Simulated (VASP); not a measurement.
Input of a VASP 6.6.1 run:

The input INCAR:

```
SYSTEM = NdTl2P3
ALGO = Normal
EDIFF = 1E-6
ENCUT = 500
GGA = PE
GGA_COMPAT = .FALSE.
ISIF = 2
ISMEAR = 0
LASPH = .TRUE.
LCHARG = .FALSE.
LMAXMIX = 6
LREAL = .FALSE.
LWAVE = .FALSE.
NBANDS = 35
NELM = 200
PREC = Accurate
SIGMA = 0.2
```

Contents of KPOINTS:

```
k-points
0
G
  4 4 2
  0 0 0
```

POSCAR

```
NdTl2P3
1.0
    5.1847034709      0.0000000000      0.0000000000
    0.0000000000      5.1847034709      0.0000000000
    0.0000000000      0.0000000000      9.7115949969
Nd Tl P
1 2 3
Direct
    0.5000000000      0.5000000000      0.0000000000
    0.5000000000      0.5000000000      0.3391473019
    0.5000000000      0.5000000000      0.6608526981
    0.0000000000      0.0000000000      0.5000000000
    0.5000000000      0.0000000000      0.0000000000
    0.0000000000      0.5000000000      0.0000000000
```

Potentials or basis: VASP PAW PBE potentials, release 64 (Nd_3, Tl_d, P), 4f in core.

Command:

```console
$ cat potpaw_PBE.64/Nd_3/POTCAR potpaw_PBE.64/Tl_d/POTCAR potpaw_PBE.64/P/POTCAR > POTCAR
$ mpirun -np 1 vasp_std > vasp.out
```

**Question.** What does it give for the pressure?

**Answer.** 0.2 GPa.

**Question.** Estimate the largest force.

**Answer.** 0.018 eV/Å.

**Question.** Predict the band gap on the k mesh.

**Answer.** Zero (bands 26 and 27 overlap by 0.39 eV).

Stress tensor (GPa, compression positive):
```
0.09 0.00 0.00
0.00 0.09 0.00
0.00 0.00 0.29
```

Caveat: spin-orbit coupling is left out, which moves the levels of the heavy elements; the 4f electrons are frozen in the core, so they carry no moment and show no levels. Spin polarisation is off, so any magnetic state and its effect on volume and gap are missing.

The PBE single point behind this (6 atoms in its input) took 2.3 min of wall time on one MPI rank of Intel Xeon Platinum 8488C (Sapphire Rapids). The host was shared with other jobs, which can slow a run.
